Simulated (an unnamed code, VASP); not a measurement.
One calculation of Ir, two programs

```xyz
1
Lattice="2.5703 0.0000 0.0000 0.0000 2.5703 0.0000 0.0000 0.0000 2.5703" Properties=species:S:1:pos:R:3 pbc="T T T"
Ir    0.0000    0.0000    0.0000
```

Alike in both runs: functional PBE; k mesh 22 × 22 × 22; no spin polarisation.

The unnamed code relaxed the structure, and its values are those at the end. VASP's run is a single point on that final structure, the one shown.

|  | VASP | unnamed code |
| --- | --- | --- |
| version | VASP 6.6.1 | unnamed code |
| potentials or method | VASP PAW PBE potentials, release 64 (Ir) | scalar-relativistic, plane waves, PAW |
| plane-wave cutoff (eV) | 500 | 420 |
| occupations | fermi-dirac, width 0.1 eV | fermi-dirac, width 0.005 eV |
| valence electrons in the cell | 9 | 17 |

|  | VASP | unnamed code | unnamed code less VASP |
| --- | --- | --- | --- |
| gap on the k mesh at the Fermi level (eV) | none | none | - |
| pressure (GPa) | 0.5 | 0.0 | -0.54 |

A gap of «none» marks a metal or a gap that the smearing closes. VASP's potentials hold 9 valence electrons a cell and the unnamed code's 17, so a difference there can come from the potentials and not from the codes.

Neither program's run includes spin-orbit coupling.

How long it took:

|  | unnamed code | VASP |
| --- | --- | --- |
| wall time | 20 s | not given |
| run on | 1 thread | 1 core |
| processor | Intel Xeon at 2.7 GHz | Intel Xeon 8259CL |
| launch command | `dft run input.yaml --threads 1 --pin off --max-ram 2560MiB --backend cpu --events-out ev --progress --plain --runs-dir out` | `mpirun -np 1 vasp_std > vasp.out` |

Each run was timed once on a host shared with other jobs, which can slow it. The unnamed code's time covers its whole relaxation, of 5 steps. The unnamed code was a development build. These times show the scale of the cost.
